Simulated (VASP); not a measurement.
CsH:

```
Cs H
1.0
     4.69000    0.00000    0.00000
    -2.34500    4.06166    0.00000
     0.00000    0.00000    7.65877
Cs H
2 2
Direct
  0.33333 0.66667 0.00000
  0.66667 0.33333 0.50000
  0.33333 0.66667 0.37500
  0.66667 0.33333 0.87500
```

| Quantity | Value |
| --- | --- |
| Program | VASP 6.6.1 |
| Task | relaxation of cell and atoms |
| Functional | PBEsol |
| Potentials or basis | VASP PAW PBE potentials, release 64 (Cs_sv, H) |
| Cutoff | 600 eV |
| k mesh | 6 × 6 × 3 |
| Occupations | gaussian, width 0.02 eV |
| Spin | no spin polarisation |

At the start: pressure 0.8 GPa; volume 36.47 Å³/atom.

Q: How do energy, volume and symmetry change on relaxing?

A: Over 30 steps the energy falls by 45.0 meV/atom and the volume is 36.65 Å³/atom (+0.5 %); space group P6_3mc (No. 186, to 0.1 Å) before, P6_3/mmc (No. 194, to 0.1 Å).

The path:
```csv
step,energy change (eV),largest force (eV/Å),pressure (GPa),volume (Å³)
1,0.0000,0.0200,0.81,145.89
2,-0.0173,0.0242,0.57,149.81
3,-0.0369,0.0313,0.01,160.58
4,-0.0370,0.0315,-0.01,161.07
5,-0.0369,0.0316,-0.03,161.38
6,-0.0376,0.0324,-0.03,161.36
7,-0.0393,0.0349,-0.03,161.30
8,-0.0425,0.0403,-0.03,161.15
9,-0.0477,0.0591,-0.04,160.73
10,-0.0576,0.1191,-0.08,159.42
11,-0.0712,0.3009,-0.03,154.81
12,1.6733,0.5231,6.14,136.86
13,0.0603,0.5538,0.34,154.57
14,0.0474,0.5279,0.30,154.77
15,0.0130,0.4551,0.19,155.36
16,-0.0397,0.3306,-0.02,156.51
17,-0.0941,0.1525,-0.27,158.70
18,-0.1016,0.0982,-0.35,159.61
19,-0.1024,0.0801,-0.36,159.97
20,-0.1067,0.0808,-0.32,158.54
21,-0.1167,0.0833,-0.16,154.31
22,-0.1230,0.0875,0.24,146.08
23,-0.1287,0.0914,0.26,145.22
24,-0.1444,0.0983,0.36,142.62
25,-0.1555,0.0703,0.66,137.33
26,-0.1645,0.0380,0.53,139.15
27,-0.1692,0.0289,0.32,142.68
28,-0.1697,0.0140,0.35,141.93
29,-0.1764,0.0069,0.21,143.87
30,-0.1801,0.0005,0.03,146.60
```

Final structure:
```yaml
crystal:
  lattice:
    - [5.21824, 0.00000, 0.00000]
    - [-2.60912, 4.51913, 0.00000]
    - [0.00000, 0.00000, 6.21643]
  atoms:
    - { symbol: Cs, position: [0.33333, 0.66667, 0.93756] }
    - { symbol: Cs, position: [0.66667, 0.33333, 0.43756] }
    - { symbol: H, position: [0.33333, 0.66667, 0.43744] }
    - { symbol: H, position: [0.66667, 0.33333, 0.93744] }
```

Caveat: a cell axis changed by over 15 % at a fixed basis, so the end point is rough; the PAW data sets were made with another functional, which shifts forces and pressure a little.

The PBEsol cell relaxation behind this (4 atoms in its input) needed 11 min (wall time) on one MPI rank of Intel Xeon Platinum 8488C (Sapphire Rapids). Launch command: `mpirun -np 1 vasp_std > vasp.out`. The host was shared, so the time is rough.
